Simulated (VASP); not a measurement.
Here is a VASP 6.6.1 calculation.

INCAR

```
ALGO = Normal
EDIFF = 1E-6
ENCUT = 400
GGA = PE
GGA_COMPAT = False
ISIF = 2
ISMEAR = 0
LASPH = True
LCHARG = False
LREAL = False
LWAVE = False
NBANDS = 66
NELM = 120
PREC = Accurate
SIGMA = 0.1
```

The input KPOINTS:

```
k-points
0
Gamma
  3 3 3
```

POSCAR

```
ScSnHg
1.0
    3.6615781900      6.3420394700      0.0000000000
   -3.6615790000      6.3420399300      0.0000000000
    0.0000000000      0.0000000000      4.4867530000
Sc Hg Sn
3 3 3
Direct
    0.5694333521      0.4369201765      0.5029467858
    0.4456514160     -0.0013883341      0.4912996102
    0.0076315651      0.5709341714      0.4922294586
    0.2439695069      0.7561088878     -0.0014282043
    0.7529452714     -0.0005956490      0.0021164526
   -0.0018384190      0.2447194189      0.0061153355
    0.6669544591      0.6727266846      0.0053198828
    0.3259719634      0.3332266850     -0.0023099110
    0.0063050326     -0.0028656025      0.5061546735
```

Potentials or basis: VASP PAW PBE potentials, release 64 (Sc_sv, Hg, Sn_d).

Command:

```console
$ cat potpaw_PBE.64/Sc_sv/POTCAR potpaw_PBE.64/Hg/POTCAR potpaw_PBE.64/Sn_d/POTCAR > POTCAR
$ mpirun -np 1 vasp_std > vasp.out
```

(1) Predict the pressure.

(2) Estimate the largest force.

(3) Predict the band gap on the k mesh.

Answers

(1) 3.2 GPa.

(2) 0.853 eV/Å.

(3) zero (an odd number of electrons rules out a gap without spin polarisation).

Caveat: the k points lie up to 0.47 Å⁻¹ apart, too coarse for converged energies and pressures of a metal; spin-orbit coupling is left out, which moves the levels of the heavy elements.

The PBE single point behind this (9 atoms in its input) needed 3 min of wall time on one MPI rank of Intel Xeon 8481C. The host was shared with other jobs.
